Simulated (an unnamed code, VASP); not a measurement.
## VO2 in VASP and in the unnamed code

INCAR

```
PREC = Accurate ; ENCUT = 600
EDIFF = 1E-7 ; ISMEAR = -1
SIGMA = 0.05 ; LREAL = False
LASPH = True ; NELM = 200
ALGO = Normal ; ISIF = 3
LWAVE = False ; LCHARG = False
ISPIN = 2 ; MAGMOM = 2 2 0 0 0 0
LORBIT = 11 ; LMAXMIX = 4
GGA = B5 ; ALDAX = 1.0
AGGAX = 1.0 ; AGGAC = 1.0
ALDAC = 0.0 ; IVDW = 12
VDW_S6 = 1.0 ; VDW_S8 = 2.6996
VDW_A1 = 0.4298 ; VDW_A2 = 4.2359
IBRION = 2 ; NSW = 60
EDIFFG = -0.01 ; GGA_COMPAT = False
NELMIN = 4
```

The input KPOINTS:

```
regular mesh
0
Gamma
  6 6 9
```

File POSCAR:

```
VO2
1.0
    4.5072020454      0.0000000000      0.0000000000
    0.0000000000      4.5072020454      0.0000000000
    0.0000000000      0.0000000000      3.0444500000
V O
2 4
Direct
    0.5000000000      0.5000000000      0.5000000000
    0.0000000000      0.0000000000      0.0000000000
    0.2003580000      0.7996420000      0.5000000000
    0.7996420000      0.2003580000      0.5000000000
    0.7003580000      0.7003580000      0.0000000000
    0.2996420000      0.2996420000      0.0000000000
```

The input input.yaml:

```yaml
crystal:
  lattice:
    - [4.5072020454, 0.0, 0.0]
    - [0.0, 4.5072020454, 0.0]
    - [0.0, 0.0, 3.04445]
  atoms:
    - { symbol: V, position: [0.5, 0.5, 0.5], spin: 2.0 }
    - { symbol: V, position: [0.0, 0.0, 0.0], spin: 2.0 }
    - { symbol: O, position: [0.200358, 0.799642, 0.5] }
    - { symbol: O, position: [0.799642, 0.200358, 0.5] }
    - { symbol: O, position: [0.700358, 0.700358, 0.0] }
    - { symbol: O, position: [0.299642, 0.299642, 0.0] }
hamiltonian:
  xc: blyp
  pseudopotentials: { kind: paw }
  dispersion: d3bj
magnetization:
  spin_polarized: true
kpoints:
  mp_grid: { grid: [6, 6, 9] }
scf:
  occupations: { method: fermi_dirac, width: 0.05 }
output:
  forces: true
  stress: true
relax:
  f_tol: 0.01
  max_steps: 40
  cell: { stress_tol: 0.05 }
```

Alike in both runs: task relaxation of cell and atoms; functional BLYP; dispersion D3(BJ); k mesh 6 × 6 × 9; occupations fermi-dirac, width 0.05 eV; collinear spin.

```csv
,VASP,unnamed code
version,VASP 6.6.1,unnamed code
potentials or method,"VASP PAW PBE potentials, release 64 (V_sv, O)",unnamed-code PAW
plane-wave cutoff (eV),600,420
valence electrons in the cell,50,50
```

|  | VASP | unnamed code | unnamed code less VASP |
| --- | --- | --- | --- |
| net moment per atom (μB) | 0.33 | 0.33 | 0.000 |
| size of the moment on the site where the two differ most (μB) | 1.03 | 0.83 | -0.205 |
| relaxed volume (Å³/atom) | 9.87 | 9.84 | -0.034 |
| relaxed length of the cell vector where the two differ most in proportion (Å) | 2.848 | 2.842 | -0.0057 |

VASP's potentials were made for PBE, not for BLYP. Site moments also hang on the region over which each program counts them.

Noted on the unnamed code's run: Pulay correction over one GPa; the plane-wave basis is chosen anew once the cell has moved, so the energies of steps on either side of that aren't comparable.

Time and hardware:

|  | VASP | unnamed code |
| --- | --- | --- |
| wall time | not given | 131 s |
| run on | 1 core | 2 threads |
| processor | virtual AMD Turin | Intel Xeon at 2.5 GHz (Skylake/Cascade Lake) |
| launch command | `mpirun -np 1 vasp_std > vasp.out` | `dft run input.yaml --threads 2 --pin off --max-ram 5632MiB --backend cpu --events-out ev --progress --plain --runs-dir out` |

Each run was timed once on a host shared with other jobs, which can slow it. The unnamed code's time covers its whole relaxation, of 10 steps. The unnamed code was a development build. These times show the scale of the cost.
